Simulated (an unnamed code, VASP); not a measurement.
# CdF2: VASP beside the unnamed code

INCAR

```
PREC = Accurate
ENCUT = 520
EDIFF = 1E-6
ISMEAR = 0
SIGMA = 0.05
LREAL = False
LASPH = True
NELM = 60
ALGO = Normal
ISIF = 2
LWAVE = False
LCHARG = True
GGA = PS
LELF = True
LVHAR = True
NBANDS = 20
```

Contents of KPOINTS:

```
regular mesh
0
Gamma
  8 8 8
```

File POSCAR:

```
CdF2
1.0
    0.0000000000      2.9511849777      2.3892147482
    2.7358191412      0.0000000000      2.3892147482
    2.7358191412      2.9511849777      0.0000000000
Cd F
1 2
Direct
    0.0000000000      0.0000000000      0.0000000000
    0.2500000000      0.2500000000      0.2500000000
    0.7500000000      0.7500000000      0.7500000000
```

Input for the unnamed code:

```yaml
crystal:
  lattice:
    - [0.0, 2.9511849777, 2.3892147482]
    - [2.7358191412, 0.0, 2.3892147482]
    - [2.7358191412, 2.9511849777, 0.0]
  atoms:
    - { symbol: Cd, position: [0.0, 0.0, 0.0] }
    - { symbol: F, position: [0.25, 0.25, 0.25] }
    - { symbol: F, position: [0.75, 0.75, 0.75] }
basis:
  ecutwfc: 520.0
kpoints:
  mp_grid: { grid: [8, 8, 8] }
hamiltonian:
  xc: pbesol
scf:
  occupations: { method: gaussian, width: 0.05 }
output:
  forces: true
  stress: true
  eigenvalues: true
```

Change from the starting cell: strain +e along x and -e along y -0.0400, strain +e along z and -e/2 along x and y -0.1125.

Alike in both runs: task single point; functional PBEsol; k mesh 8 × 8 × 8; occupations gaussian, width 0.05 eV; no spin polarisation.

```csv
,VASP,unnamed code
version,VASP 6.6.1,unnamed code
potentials or method,"VASP PAW PBE potentials, release 64 (Cd, F)","scalar-relativistic, plane waves, PAW"
plane-wave cutoff (eV),520,520
valence electrons in the cell,26,34
```

|  | VASP | unnamed code | unnamed code less VASP |
| --- | --- | --- | --- |
| gap on the k mesh at the Fermi level (eV) | 2.00 | 2.03 | +0.034 |
| least direct gap on the mesh (eV) | 2.40 | 2.45 | +0.041 |
| pressure (GPa) | 1.9 | 1.1 | -0.78 |
| traceless stress, the component that is largest in VASP (GPa) | 14.56 | 14.76 | +0.204 |

VASP's potentials were made for PBE, not for PBEsol. VASP's potentials hold 26 valence electrons a cell and the unnamed code's 34, so a difference there can come from the potentials and not from the codes.

Run times:

- unnamed code: 4.4 s of wall time on 1 thread of an Arm Neoverse V1, started by `dft run input.yaml --threads 1 --pin off --max-ram 2048MiB --backend cpu --events-out ev --progress --plain --runs-dir out`.

Each time is that of a single run on a shared host, so it is rough. A run may also have computed things that aren't shown. The unnamed code was a development build. These times show the scale of the cost.
